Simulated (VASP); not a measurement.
# MgO (I4/mmm) in VASP: single point with HSE06

Aim: the single point of MgO with HSE06.

All numbers are computed with VASP 6.6.1; they aren't measurements. Logs are shortened: lines on timing, memory, paths and dates and some standing lists are left out, and cuts for length are marked.

## 1. The cell of the first run

It takes space group I4/mmm (No. 139, tetragonal). Conventional cell: a = 2.973 Å, b = 2.973 Å, c = 4.316 Å, α = 90.00°, β = 90.00°, γ = 90.00°. Mg (site symmetry 4/mmm) has 6 O at 2.10 to 2.16 Å within 2.8 Å. O (site symmetry 4/mmm) has 6 Mg at 2.10 to 2.16 Å within 2.8 Å.

## 2. Single point, HSE06 (uniaxial x strain +2.7%)

File POSCAR:

```
MgO
1.0
    0.0000000000      2.1021674168      2.1021674168
    2.1580850701      0.0000000000      2.1021674168
    2.1580850701      2.1021674168      0.0000000000
Mg O
1 1
Direct
    0.0000000000      0.0000000000      0.0000000000
    0.5000000000      0.5000000000      0.5000000000
```

File INCAR.step1:

```
ALGO     = Normal         # electronic algorithm
EDIFF    = 1E-5           # SCF threshold, eV
ENCUT    = 520            # plane-wave cutoff, eV
GGA      = PE             # functional
ISIF     = 2              # what is computed and relaxed
ISMEAR   = 0              # smearing method
LASPH    = T              # aspherical terms in the spheres
LREAL    = F              # projectors in reciprocal space
LWAVE    = T              # write WAVECAR
NBANDS   = 11             # bands
NELM     = 100            # most SCF steps
PREC     = Accurate       # precision mode
SIGMA    = 0.01           # smearing width, eV
```

File INCAR.step2:

```
ALGO     = Normal         # electronic algorithm
EDIFF    = 1E-7           # SCF threshold, eV
ENCUT    = 520            # plane-wave cutoff, eV
GGA      = PE             # functional
HFSCREEN = 0.2079         # screening, 1/A
ISIF     = 2              # what is computed and relaxed
ISMEAR   = 0              # smearing method
ISTART   = 1            
LASPH    = T              # aspherical terms in the spheres
LCHARG   = T              # write CHGCAR
LELF     = T              # ELF
LHFCALC  = T              # exact exchange
LREAL    = F              # projectors in reciprocal space
LVHAR    = T            
LWAVE    = F              # write WAVECAR
NBANDS   = 11             # bands
NELM     = 100            # most SCF steps
PREC     = Accurate       # precision mode
PRECFOCK = Normal       
SIGMA    = 0.01           # smearing width, eV
```

File KPOINTS:

```
k-points
0
Gamma
  8 8 8
```

Potentials or basis: VASP PAW PBE potentials, release 64 (Mg, O).

Run with:

```
cat potpaw_PBE.64/Mg/POTCAR potpaw_PBE.64/O/POTCAR > POTCAR
cp INCAR.step1 INCAR
mpirun -np 1 vasp_std > vasp.out
cp INCAR.step2 INCAR
mpirun -np 1 vasp_std > vasp.out
```

OUTCAR:

```text
EDIFF = 1E-7
   ENCUT = 520
   GGA = PE
   HFSCREEN = 0.2079
   ISIF = 2
   ISMEAR = 0
   ISTART = 1
   LASPH = T
   LHFCALC = T
   LREAL = F
   NELM = 100
   PREC = Accurate
   PRECFOCK = Normal

 ion  position               nearest neighbor table
   1  0.000  0.000  0.000-   2 2.10   2 2.10   2 2.10   2 2.10   2 2.16   2 2.16
   2  0.500  0.500  0.500-   1 2.10   1 2.10   1 2.10   1 2.10   1 2.16   1 2.16

  LATTYP: Found a body centered tetragonal cell.
 ALAT       =     2.9729136712
 C/A-ratio  =     1.4518316431

  Lattice vectors:

 A1 = (   2.1580850701,   0.0000000000,   2.1021674168)
 A2 = (   2.1580850701,   0.0000000000,  -2.1021674168)
 A3 = (  -2.1580850701,   2.1021674168,   0.0000000000)

Analysis of symmetry for initial positions (statically):
=====================================================================
 Subroutine PRICEL returns:
 Original cell was already a primitive cell.

 Routine SETGRP: Setting up the symmetry group for a
 body centered tetragonal supercell.

 Subroutine GETGRP returns: Found 16 space group operations
 (whereof 16 operations were pure point group operations)
 out of a pool of 16 trial point group operations.

The static configuration has the point symmetry D_4h.

Analysis of symmetry for dynamics (positions and initial velocities):
=====================================================================
 Subroutine PRICEL returns:
 Original cell was already a primitive cell.

 Routine SETGRP: Setting up the symmetry group for a
 body centered tetragonal supercell.

 Subroutine GETGRP returns: Found 16 space group operations
 (whereof 16 operations were pure point group operations)
 out of a pool of 16 trial point group operations.

The dynamic configuration has the point symmetry D_4h.

 Subroutine INISYM returns: Found 16 space group operations
 (whereof 16 operations are pure point group operations),
 and found     1 'primitive' translations

----------------------------------------------------------------------------------------

                                     Primitive cell

  volume of cell :      19.0736

  direct lattice vectors                    reciprocal lattice vectors
     0.000000000  2.102167417  2.102167417    -0.231686882  0.237849753  0.237849753
     2.158085070  0.000000000  2.102167417     0.231686882 -0.237849753  0.237849753
     2.158085070  2.102167417  0.000000000     0.231686882  0.237849753 -0.237849753

  length of vectors
     2.972913671  3.012712900  3.012712900     0.408440719  0.408440719  0.408440719

  position of ions in fractional coordinates (direct lattice)
     0.000000000  0.000000000  0.000000000
     0.500000000  0.500000000  0.500000000

  ion indices of the primitive-cell ions
   primitive index   ion index
                 1           1
                 2           2

----------------------------------------------------------------------------------------

 KPOINTS: k-points

Automatic generation of k-mesh.
 Grid dimensions read from file:
 generate k-points for:    8    8    8

 Generating k-lattice:

  Cartesian coordinates                     Fractional coordinates (reciprocal lattice)
    -0.028960860  0.029731219  0.029731219     0.125000000  0.000000000  0.000000000
     0.028960860 -0.029731219  0.029731219     0.000000000  0.125000000  0.000000000
     0.028960860  0.029731219 -0.029731219     0.000000000  0.000000000  0.125000000

  Length of vectors
     0.051055090  0.051055090  0.051055090

  Shift w.r.t. Gamma in fractional coordinates (k-lattice)
     0.000000000  0.000000000  0.000000000

 Subroutine IBZKPT returns following result:
 ===========================================

 Found     59 irreducible k-points:

 Following reciprocal coordinates:
            Coordinates               Weight
  0.000000  0.000000  0.000000      1.000000
  0.125000  0.000000  0.000000      8.000000
  0.250000  0.000000  0.000000      8.000000
  0.375000 -0.000000 -0.000000      8.000000
  0.500000  0.000000  0.000000      4.000000
  0.125000  0.125000  0.000000      4.000000
[... 16 lines left out ...]
  0.250000  0.125000  0.125000      4.000000
  0.375000  0.125000  0.125000      8.000000
 [... further k-points ...]
   k-points           NKPTS =     59   k-points in BZ     NKDIM =    512   number of bands    NBANDS=     11
   number of dos      NEDOS =    301   number of ions     NIONS =      2
   total plane-waves  NPLWV =  13824
   dimension x,y,z NGX =    24 NGY =   24 NGZ =   24
   dimension x,y,z NGXF=    48 NGYF=   48 NGZF=   48
   ions per type =               1   1
   NGX,Y,Z   is equivalent  to a cutoff of  13.42, 13.24, 13.24 a.u.
   NGXF,Y,Z  is equivalent  to a cutoff of  26.84, 26.49, 26.49 a.u.
 SYSTEM =  unknown system
   PREC   = accura    normal or accurate (medium, high low for compatibility)
   ISTART =      1    job   : 0-new  1-cont  2-samecut
   ICHARG =      0    charge: 1-file 2-atom 10-const
   ISPIN  =      1    spin polarized calculation?
   LNONCOLLINEAR =      F non collinear calculations
   LSORBIT =      F    spin-orbit coupling
   LASPH  =      T    aspherical Exc in radial PAW
   ENCUT  =  520.0 eV  38.22 Ry    6.18 a.u.   5.53  5.60  5.60*2*pi/ulx,y,z
   NELM   =    100;   NELMIN=  2; NELMDL=  0     # of ELM steps
   EDIFF  = 0.1E-06   stopping-criterion for ELM
   LREAL  =      F    real-space projection
   EDIFFG = 0.1E-05   stopping-criterion for IOM
   NSW    =      0    number of steps for IOM
   IBRION =     -1    ionic relax: 0-MD 1-quasi-New 2-CG
   NFREE  =      0    steps in history (QN), initial steepest desc. (CG)
   ISIF   =      2    stress and relaxation
   ISYM   =      3    0-nonsym 1-usesym 2-fastsym
   POTIM  = 0.5000    time-step for ionic-motion
   TEBEG  =    0.0;   TEEND  =   0.0 temperature during run
   PSTRESS=    0.0 pullay stress
   NELECT =       8.0000    total number of electrons
   NUPDOWN=      -1.0000    fix difference up-down
   EMIN   =  10.00;   EMAX   =-10.00  energy-range for DOS
   EFERMI =   0.00;   METHOD = LEGACY
   ISMEAR =     0;   SIGMA  =   0.01  broadening in eV -4-tet -1-fermi 0-gaus
   EFERMI_NEDOS =   21; number of points for ismear=-14 and -15
   IALGO  =     38    algorithm
   IMIX   =      1    mixing-type and parameters
     AMIX     =   0.40;   BMIX     =  1.00
     AMIX_MAG =   1.60;   BMIX_MAG =  1.00
  volume/ion in A,a.u.               =       9.54        64.36
  Fermi-wavevector in a.u.,A,eV,Ry     =   1.225445  2.315755 20.432074  1.501715
  Thomas-Fermi vector in A             =   2.360482
   LORBIT       =      0    0 simple, 1 ext, 2 COOP (PROOUT), +10 PAW based schemes
   GGA     = PE    functional components
   LHFCALC =     T    Hartree Fock is set to
   PRECFOCK=normal    Normal, Fast or Accurate (Low or Medium for compatibility)
   ENCUT4O =  -1.0   cutoff for four orbital integrals eV
   NKREDX  =     1    reduce k-point grid by
   NKREDY  =     1    reduce k-point grid by
   NKREDZ  =     1    reduce k-point grid by
   AEXX    =    0.2500 exact exchange contribution
   HFSCREEN=    0.2079 screening length (either q_TF or 0.3 A-1)
   HFSCREENC=   0.2079 screening length for correlation (either q_TF or 0.3 A-1)
   ENCUTFOCK=  -1.0 apply spherical cutoff to Coloumb kernel
   IVDW    =     0    specifies the selected vdW correction
   LEPSILON=     F    determine dielectric tensor
   LRPA    =     F    only Hartree local field effects (RPA)
 non-spin polarized calculation
 Gauss-broadening in eV      SIGMA  =   0.01
  energy-cutoff  :      520.00
  volume of cell :       19.07
 maximum number of plane-waves:       536
 NGX is ok and might be reduce to    24

 number of electron       8.0000004 magnetization

 Free energy of the ion-electron system (eV)
  ---------------------------------------------------
  ext. energy  EPLUGINS =         0.00000000
  ---------------------------------------------------
  free energy    TOTEN  =       -14.19757146 eV

  energy without entropy =      -14.19757146  energy(sigma->0) =      -14.19757146

 E-fermi :   1.9816     XC(G=0):  -9.0192

 val. band max:        1.8437211407   @ k =   0.0000   0.0000   0.0000
 cond. band min:       8.0092689175   @ k =   0.0000   0.0000   0.0000
 fundamental gap:      6.1655477768
 Fermi energy:         1.9816373426

 k-point     1 :       0.0000    0.0000    0.0000
  band No.  band energies     occupation
      1     -16.9224      2.00000
      2       1.7697      2.00000
      3       1.7697      2.00000
      4       1.8437      2.00000
      5       8.0093      0.00000
      6      19.2391      0.00000
      7      19.5137      0.00000
      8      19.5137      0.00000
      9      23.2942      0.00000
     10      24.7771      0.00000
     11      25.6340      0.00000

 k-point     2 :       0.1250    0.0000    0.0000
  band No.  band energies     occupation
      1     -16.7567      2.00000
      2       0.8263      2.00000
      3       1.6695      2.00000
      4       1.7038      2.00000
      5       8.9414      0.00000
      6      17.7215      0.00000
      7      19.6814      0.00000
      8      19.8946      0.00000
      9      23.8380      0.00000
     10      24.5544      0.00000
     11      25.5018      0.00000

 k-point     3 :       0.2500    0.0000    0.0000
  band No.  band energies     occupation
      1     -16.3280      2.00000
      2      -0.9671      2.00000
      3       1.4335      2.00000
      4       1.4376      2.00000
      5      10.4752      0.00000
      6      16.1983      0.00000
      7      20.0726      0.00000
      8      20.4780      0.00000
      9      23.6173      0.00000
     10      24.0208      0.00000
     11      25.6510      0.00000
[... 267 lines left out ...]
 k-point    23 :       0.2500    0.1250    0.1250
  band No.  band energies     occupation
      1     -16.4964      2.00000
      2      -0.1903      2.00000
      3       1.2926      2.00000
      4       1.5929      2.00000
      5      10.0709      0.00000
      6      16.4128      0.00000
      7      19.7765      0.00000
      8      20.5932      0.00000
      9      22.8355      0.00000
     10      24.4251      0.00000
     11      26.8720      0.00000

 k-point    24 :       0.3750    0.1250    0.1250
  band No.  band energies     occupation
      1     -16.0487      2.00000
      2      -1.5721      2.00000
      3       0.7782      2.00000
      4       1.3652      2.00000
      5      11.4850      0.00000
      6      15.6003      0.00000
      7      19.1908      0.00000
      8      21.1035      0.00000
      9      22.8880      0.00000
     10      25.0746      0.00000
     11      26.9355      0.00000

 [... further k-points ...]

------------------------ aborting loop because EDIFF is reached ----------------------------------------

  FORCE on cell =-STRESS in cart. coord.  units (eV):
  Direction    XX          YY          ZZ          XY          YZ          ZX
  --------------------------------------------------------------------------------------
  -------------------------------------------------------------------------------------
  Total       -0.8994652     -0.3696919     -0.3696919      0.0000000      0.0000000      0.0000000
  in kB      -75.5547571    -31.0539866    -31.0539866      0.0000000      0.0000000      0.0000000
  external PRESSURE =     -45.8875768 kB  Pullay stress =       0.0000000 kB

 VOLUME and BASIS-vectors are now :
 -----------------------------------------------------------------------------
  energy-cutoff  :      520.00
  volume of cell :       19.07
      direct lattice vectors                 reciprocal lattice vectors
     0.000000000  2.102167417  2.102167417    -0.231686882  0.237849753  0.237849753
     2.158085070  0.000000000  2.102167417     0.231686882 -0.237849753  0.237849753
     2.158085070  2.102167417  0.000000000     0.231686882  0.237849753 -0.237849753

 POSITION                                       TOTAL-FORCE (eV/Angst)
 -----------------------------------------------------------------------------------
      0.00000      0.00000      0.00000        -0.000000      0.000000      0.000000
      2.15809      2.10217      2.10217         0.000000      0.000000      0.000000
 -----------------------------------------------------------------------------------
    total drift:                               -0.000000     -0.000000     -0.000000

  FREE ENERGIE OF THE ION-ELECTRON SYSTEM (eV)
  ---------------------------------------------------
  free  energy   TOTEN  =       -14.1975714577 eV

  energy  without entropy=      -14.1975714577  energy(sigma->0) =      -14.19757146
```

Wall time 49 min (1 thread of Intel Xeon Platinum 8488C (Sapphire Rapids), shared host); peak memory 0.27 GiB.

Results:

```yaml
Free_energy: -14.1976 eV
Pressure: -4.6 GPa
Band_gap_on_the_k_mesh: 6.17 eV
```

Stress tensor (GPa, compression positive):
```
-7.56  0.00  0.00
 0.00 -3.11  0.00
 0.00  0.00 -3.11
```

Levels at points of the mesh, in eV from the valence-band top:
```csv
k point,band 2,band 3,band 4,band 5,band 6,band 7
"(0.00, 0.00, 0.00)",-0.07,-0.07,0.00,6.17,17.40,17.67
"(0.50, 0.00, 0.00)",-4.88,-0.76,-0.71,9.47,14.55,17.76
"(0.50, 0.50, 0.00)",-4.31,-1.62,-1.43,10.68,11.55,15.18
"(0.00, 0.50, 0.50)",-4.39,-1.41,-1.41,10.95,11.59,14.83
```

Caveat: the cell differs from its parent crystal (uniaxial x strain +2.7%); the cell stands under tension; the PAW data sets were made with another functional, which shifts forces and pressure a little.
